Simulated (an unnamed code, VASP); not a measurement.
# BH3 in VASP and in the unnamed code

```xyz
16
Lattice="4.2906 0.0000 0.0000 0.0000 6.1891 0.0000 -2.7670 0.0000 5.5408" Properties=species:S:1:pos:R:3 pbc="T T T"
B     2.6959    2.8234    1.9691
B     0.2112    5.9179    0.8013
B    -1.1723    3.3657    3.5717
B     1.3124    0.2711    4.7395
H     1.7217    2.1589    1.8211
H     1.1854    5.2534    0.9493
H    -0.1980    4.0302    3.7197
H     0.3382    0.9357    4.5915
H     3.3891    3.1240    1.0507
H    -0.4820    0.0294    1.7197
H    -1.8655    3.0651    4.4901
H     2.0056    6.1596    3.8211
H    -0.8446    2.2814    2.9037
H     0.9847    5.3759    5.4075
H     2.3682    3.9077    2.6371
H     0.5389    0.8132    0.1333
```

Alike in both runs: task electric field gradients; functional r2SCAN; k mesh 7 × 5 × 5; occupations fermi-dirac, width 0.02 eV; no spin polarisation.

|  | VASP | unnamed code |
| --- | --- | --- |
| version | VASP 6.6.1 | unnamed code |
| potentials or method | VASP PAW PBE potentials, release 64 (B, H) | plane-wave PAW, scalar-relativistic |
| plane-wave cutoff (eV) | 520 | 500 |
| valence electrons in the cell | 24 | 24 |

The unnamed code gave:

```
gap on the k mesh at the Fermi level (eV)            : 5.82
pressure (GPa)                                       : 0.1
rms of the force components (eV/Å)                   : 0.015
size of Vzz on the site where it differs most (V/Å²) : 29.7
```

Task: Which values does VASP return?

Result: gap on the k mesh at the Fermi level (eV): 5.85; pressure (GPa): 0.0; rms of the force components (eV/Å): 0.006; size of Vzz on the site where it differs most (V/Å²): 32.8.

VASP's potentials were made for PBE, not for r2SCAN. Atom by atom the forces differ by 0.014 eV/Å (rms over components).

Run times:

|  | VASP | unnamed code |
| --- | --- | --- |
| wall time | not given | 17 s |
| run on | 1 core | 1 thread |
| processor | Intel Xeon Platinum 8259CL (Skylake/Cascade Lake) | Intel Xeon 6975P-C (Granite Rapids) |
| launch command | `mpirun -np 1 vasp_std > vasp.out` | `dft run input.yaml --threads 1 --pin off --max-ram 3072MiB --backend cpu --events-out ev --progress --plain --runs-dir out` |

Each time is that of a single run on a shared host, so it is rough. A run may also have computed things that aren't shown. The unnamed code was a development build. These times show the scale of the cost.
